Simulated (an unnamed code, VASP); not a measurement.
**Two plane-wave programs on Si**

```
Si
1.0
     0.00000    2.71550    2.71550
     2.71550    0.00000    2.71550
     2.71550    2.71550    0.00000
Si
2
Direct
  0.00000 0.00000 0.00000
  0.25000 0.25000 0.25000
```

Alike in both runs: task electric field gradients; functional HSE06; k mesh 12 × 12 × 12; no spin polarisation.

```csv
,VASP,unnamed code
version,VASP 6.6.1,unnamed code
potentials or method,"VASP PAW PBE potentials, release 64 (Si)","scalar-relativistic, plane waves, PAW"
plane-wave cutoff (eV),400,420
occupations,"gaussian, width 0.01 eV",fixed
valence electrons in the cell,8,8
```

```tsv
	VASP	unnamed code	unnamed code less VASP
gap on the k mesh at the Fermi level (eV)	1.14	1.13	-0.011
least direct gap on the mesh (eV)	3.32	3.31	-0.011
pressure (GPa)	0.1	0.5	+0.33
```

The unnamed code's warnings: stress exchange threshold loose, stress scf threshold loose.

Time and hardware:

- unnamed code: 31 s of wall time on 8 threads of an Arm Neoverse N1, started by `dft run input.yaml --threads 8 --pin off --max-ram 16384MiB --backend cpu --events-out ev --progress --plain --runs-dir out`.

Each time is that of a single run on a shared host, so it is rough. A run may also have computed things that aren't shown. The unnamed code was a development build.
